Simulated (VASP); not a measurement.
## Si16C15 (a cell with a defect): single point with PBE

System: Si16C15 (a cell with a defect).

```xyz
31
Lattice="6.1879 0.0000 0.0000 -3.0940 5.3589 0.0000 0.0000 0.0000 10.1288" Properties=species:S:1:pos:R:3 pbc="T T T"
Si    1.6618    0.9609    9.4850
Si   -0.1056    1.7730    4.4305
Si    0.3304   -0.0083    7.0242
Si    0.0005   -0.0155    1.8479
Si    0.0127    3.5799    9.5089
Si   -1.5944    4.4669    4.4283
Si   -1.6730    2.7387    7.0606
Si   -1.5909    2.6746    1.8729
Si    4.7179    0.8563    9.4585
Si    3.0193    1.7880    4.4306
Si    3.1800    0.0592    6.9643
Si    3.0790    0.0039    1.8921
Si    3.1329    3.5176    9.3786
Si    1.5067    4.4921    4.4384
Si    1.3073    2.6375    6.8670
Si    1.5119    2.7007    1.9144
C     2.0886    1.3519    7.7139
C    -0.0597    1.7784    2.5123
C    -0.0186   -0.0028    5.0754
C     0.0887   -0.0207   -0.0866
C    -0.0514    3.6173    7.6204
C    -1.5696    4.4595    2.5203
C    -1.6497    2.6916    5.1196
C    -1.5304    2.6526   -0.0224
C     4.8139    0.8440    7.5766
C     3.0442    1.7945    2.5326
C     3.0516    0.0063    5.0748
C     3.1432    0.0075    0.0105
C     1.5251    4.4917    2.5315
C     1.4631    2.6828    5.0295
C     1.5597    2.7202    0.0240
```

| Quantity | Value |
| --- | --- |
| Program | VASP 6.6.1 |
| Task | single point |
| Functional | PBE |
| Potentials or basis | VASP PAW PBE potentials, release 64 (Si, C) |
| Cutoff | 520 eV |
| k mesh | 1 × 1 × 1, shifted |
| Occupations | fermi-dirac, width 0.01 eV |
| Spin | no spin polarisation |

The pressure is -1.2 GPa. The largest force is 3.505 eV/Å. The band gap on the k mesh is 0.45 eV.

Forces in eV/Å, atoms in the order of the input:
```
Si  -0.203 -0.022  0.540
Si   0.183 -0.040  0.097
Si  -1.210  1.001 -0.370
Si  -0.073  0.086  0.127
Si  -0.106  0.066 -0.049
Si   0.106 -0.058 -0.080
Si   0.666 -0.307  0.614
Si  -0.009  0.037 -0.053
Si  -0.162  0.234 -0.065
Si   0.201  0.012 -0.035
Si   0.757 -0.407 -0.086
Si  -0.099  0.093  0.035
Si   0.483  0.070 -0.030
Si   0.201 -0.044 -0.043
Si  -0.674  1.034 -0.462
Si  -0.063  0.041 -0.099
C   -1.881 -2.934 -0.370
C    0.247  0.082 -0.011
C    0.214  0.244  0.174
C    0.072  0.010  0.052
C    0.107  0.458 -0.084
C    0.181 -0.052  0.004
C   -0.068  0.208 -0.060
C    0.136 -0.038  0.238
C    0.340  0.296  0.012
C    0.175 -0.070  0.055
C   -0.032  0.062 -0.005
C    0.097 -0.090  0.034
C    0.226 -0.148  0.055
C    0.067  0.281 -0.067
C    0.123 -0.102 -0.066
```

Stress tensor (GPa, compression positive):
```
-2.68 -0.88  2.61
-0.88 -1.38 -1.82
 2.61 -1.82  0.51
```

Levels at points of the mesh, in eV from the valence-band top:
| k point | band 58 | band 59 | band 60 | band 61 | band 62 | band 63 | band 64 | band 65 | band 66 | band 67 |
| --- | --- | --- | --- | --- | --- | --- | --- | --- | --- | --- |
| (0.25, 0.25, 0.25) | -2.50 | -2.33 | -2.11 | -1.83 | -0.40 | 0.65 | 1.17 | 2.17 | 2.55 | 2.60 |

It took 5.2 min on 1 thread of Intel Xeon 8481C (shared host), peak memory 0.46 GiB.

Caveat: the k points lie up to 0.59 Å⁻¹ apart.
